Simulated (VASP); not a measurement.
# CoO4F (P2/m) in VASP: notebook, part 2 of 2

VASP 6.6.1. The steps go on from the part before.

**3. Single point, r2SCAN**

Input file POSCAR:

```
CoO4F
1.0
    3.6638544500      0.0000000000      0.0000000000
    0.0000000000      2.3922926100      0.0000000000
    0.1747823100      0.0000000000      3.8489093900
Co F O
1 1 4
Direct
    0.0000000000      0.0000000000      0.0000000000
    0.5000000000      0.5000000000      0.5000000000
    0.6900000000      0.0000000000      0.3300000000
    0.3100000000      0.0000000000      0.6700000000
    0.7740000000      0.5000000000      0.8140000000
    0.2260000000      0.5000000000      0.1860000000
```

Input file INCAR.step1:

```
SYSTEM = CoO4F
PREC = Accurate ; ENCUT = 520
ISMEAR = 0 ; SIGMA = 0.001
LREAL = .False. ; LASPH = .True.
NELM = 60 ; NBANDS = 29
GGA = PE ; ALGO = Normal
EDIFF = 1E-4 ; LWAVE = .True.
LCHARG = .False.
```

Input file INCAR.step2:

```
SYSTEM = CoO4F
PREC = Accurate ; ENCUT = 520
EDIFF = 1E-7 ; ISMEAR = 0
SIGMA = 0.001 ; LREAL = .False.
LASPH = .True. ; NELM = 60
ALGO = Normal ; ISIF = 2
LWAVE = .False. ; LCHARG = .True.
METAGGA = R2SCAN ; LMIXTAU = .True.
LELF = .True. ; LVHAR = .True.
NBANDS = 29 ; ISTART = 1
```

Input file KPOINTS:

```
Automatic mesh
0
Gamma
  5 7 5
  0 0 0
```

Potentials or basis: VASP PAW PBE potentials, release 64 (Co, F, O).

The run is started by

```
$ cat potpaw_PBE.64/Co/POTCAR potpaw_PBE.64/F/POTCAR potpaw_PBE.64/O/POTCAR > POTCAR
$ cp INCAR.step1 INCAR
$ mpirun -np 1 vasp_std > vasp.out
$ cp INCAR.step2 INCAR
$ mpirun -np 1 vasp_std > vasp.out
```

OUTCAR:

```text
SYSTEM = CoO4F
   PREC = Accurate
   ENCUT = 520
   EDIFF = 1E-7
   ISMEAR = 0
   LREAL = .False.
   LASPH = .True.
   NELM = 60
   ISIF = 2
   METAGGA = R2SCAN
   ISTART = 1

 ion  position               nearest neighbor table
   1  0.000  0.000  0.000-   5 1.64   6 1.64   5 1.64   6 1.64   3 1.67   4 1.67
   2  0.500  0.500  0.500-   3 1.52   4 1.52   3 1.52   4 1.52   5 1.61   6 1.61
   3  0.690  0.000  0.330-   2 1.52   2 1.52   1 1.67   4 1.87
   4  0.310  0.000  0.670-   2 1.52   2 1.52   1 1.67   3 1.87
   5  0.774  0.500  0.814-   2 1.61   1 1.64   1 1.64
   6  0.226  0.500  0.186-   2 1.61   1 1.64   1 1.64

  LATTYP: Found a simple monoclinic cell.
 ALAT       =     3.6638544500
 B/A-ratio  =     0.6529442265
 C/A-ratio  =     1.0515908606
 COS(beta)  =    -0.0453641167

  Lattice vectors:

 A1 = (   3.6638544500,   0.0000000000,   0.0000000000)
 A2 = (   0.0000000000,  -2.3922926100,   0.0000000000)
 A3 = (  -0.1747823100,   0.0000000000,  -3.8489093900)

Analysis of symmetry for initial positions (statically):
=====================================================================
 Subroutine PRICEL returns:
[... 183 lines left out ...]
 fundamental gap:      0.0045009566
 Fermi energy:         9.9818190020

 k-point     1 :       0.0000    0.0000    0.0000
  band No.  band energies     occupation
      1     -24.3211      2.00000
      2     -12.5305      2.00000
      3     -12.1343      2.00000
      4     -11.2564      2.00000
      5      -8.6282      2.00000
      6      -3.4406      2.00000
[... 757 lines left out ...]
     28      29.6976      0.00000
     29      29.8374      0.00000

 [... further k-points ...]

------------------------ aborting loop because EDIFF is reached ----------------------------------------

  FORCE on cell =-STRESS in cart. coord.  units (eV):
  Direction    XX          YY          ZZ          XY          YZ          ZX
  --------------------------------------------------------------------------------------
  -------------------------------------------------------------------------------------
  Total       47.7275629     65.0483387     49.5250928      0.0000000      0.0000000      2.8894548
  in kB     2266.6770249   3089.2751648   2352.0453024      0.0000000      0.0000000    137.2259620
  external PRESSURE =    2569.3324973 kB  Pullay stress =       0.0000000 kB

 VOLUME and BASIS-vectors are now :
 -----------------------------------------------------------------------------
  energy-cutoff  :      520.00
  volume of cell :       33.74
      direct lattice vectors                 reciprocal lattice vectors
     3.663854450  0.000000000  0.000000000     0.272936606  0.000000000 -0.012394288
     0.000000000  2.392292610  0.000000000     0.000000000  0.418009066  0.000000000
     0.174782310  0.000000000  3.848909390     0.000000000  0.000000000  0.259813859

 POSITION                                       TOTAL-FORCE (eV/Angst)
 -----------------------------------------------------------------------------------
      0.00000      0.00000      0.00000        -0.000000      0.000000      0.000000
      1.91932      1.19615      1.92445        -0.000000      0.000000      0.000000
      2.58574      0.00000      1.27014         5.853100      0.000000     -4.541364
      1.25290      0.00000      2.57877        -5.853100      0.000000      4.541364
      2.97810      1.19615      3.13301         0.856051      0.000000      2.444215
      0.86054      1.19615      0.71590        -0.856051     -0.000000     -2.444215
 -----------------------------------------------------------------------------------
    total drift:                               -0.000000      0.000000     -0.000000

  FREE ENERGIE OF THE ION-ELECTRON SYSTEM (eV)
  ---------------------------------------------------
  free  energy   TOTEN  =       -23.0519434155 eV

  energy  without entropy=      -23.0519305198  energy(sigma->0) =      -23.05193697
```

OUTCAR.step1:

```text
SYSTEM = CoO4F
   PREC = Accurate
   ENCUT = 520
   ISMEAR = 0
   LREAL = .False.
   LASPH = .True.
[... 1007 lines left out ...]
      1.25290      0.00000      2.57877        -5.911148      0.000000      4.712444
      2.97810      1.19615      3.13301         0.629856      0.000000      2.286727
      0.86054      1.19615      0.71590        -0.629856     -0.000000     -2.286727
 -----------------------------------------------------------------------------------
    total drift:                               -0.000000      0.000000     -0.000000

  FREE ENERGIE OF THE ION-ELECTRON SYSTEM (eV)
  ---------------------------------------------------
  free  energy   TOTEN  =       -11.1760268588 eV

  energy  without entropy=      -11.1760268588  energy(sigma->0) =      -11.17602686
```

Wall time 3 min (1 thread of Intel Xeon Platinum 8259CL at 2.50GHz (Skylake/Cascade Lake), shared host); peak memory 0.17 GiB.

Results:

```yaml
Free_energy: -23.0519 eV
Pressure: 256.9 GPa
Largest_force: 7.408 eV/Å
Band_gap_on_the_k_mesh: zero (band 20 reaches 10.64 eV, above the bottom of band 21 at 9.64 eV)
```

Forces in eV/Å, atoms in the order of the input:
```
Co   0.000  0.000  0.000
F    0.000  0.000  0.000
O    5.853  0.000 -4.541
O   -5.853  0.000  4.541
O    0.856  0.000  2.444
O   -0.856  0.000 -2.444
```

Stress tensor (GPa, compression positive):
```
226.67   0.00  13.72
  0.00 308.93   0.00
 13.72   0.00 235.20
```

Caveat: the k points lie up to 0.38 Å⁻¹ apart; the PAW data sets were made with another functional, which shifts forces and pressure a little; the run has no spin polarisation; semilocal functionals often make such compounds metallic where correlation or magnetic order opens a gap, which also shifts bond lengths.
